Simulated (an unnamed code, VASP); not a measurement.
**TiTe2 in VASP and in the unnamed code**

```
Ti Te
1.0
     3.69725    0.00000    0.00000
    -1.84863    3.20192    0.00000
     0.00000    0.00000    6.38401
Ti Te
1 2
Direct
  0.00000 0.00000 0.00000
  0.66667 0.33333 0.27108
  0.33333 0.66667 0.72892
```

Alike in both runs: task single point; functional PBE; dispersion D3(BJ); k mesh 18 × 18 × 10; occupations gaussian, width 0.1 eV; no spin polarisation.

|  | VASP | unnamed code |
| --- | --- | --- |
| version | VASP 6.6.1 | unnamed code |
| potentials or method | VASP PAW PBE potentials, release 64 (Ti_sv, Te) | scalar-relativistic, plane waves, PAW |
| plane-wave cutoff (eV) | 520 | 420 |
| valence electrons in the cell | 24 | 44 |

|  | VASP | unnamed code | unnamed code less VASP |
| --- | --- | --- | --- |
| gap on the k mesh at the Fermi level (eV) | none | none | - |
| pressure (GPa) | 0.0 | 0.0 | +0.03 |
| rms of the force components (eV/Å) | 0.005 | 0.000 | -0.0049 |

Atom by atom the forces differ by 0.005 eV/Å (rms over components). A gap of «none» marks a metal or a gap that the smearing closes. VASP's potentials hold 24 valence electrons a cell and the unnamed code's 44, so a difference there can come from the potentials and not from the codes.

Spin-orbit coupling is off throughout.

Time and hardware:

|  | VASP | unnamed code |
| --- | --- | --- |
| wall time | not given | 14 s |
| run on | 1 core | 4 threads |
| processor | Intel Xeon Platinum 8259CL (Skylake/Cascade Lake) | Intel Xeon 6975P-C (Granite Rapids) |
| launch command | `mpirun -np 1 vasp_std > vasp.out` | `dft run input.yaml --threads 4 --pin off --max-ram 10240MiB --backend cpu --events-out ev --progress --plain --runs-dir out` |

Each run was timed once on a host shared with other jobs, which can slow it. A run may also have computed things that aren't shown. The unnamed code was a development build. These times show the scale of the cost.
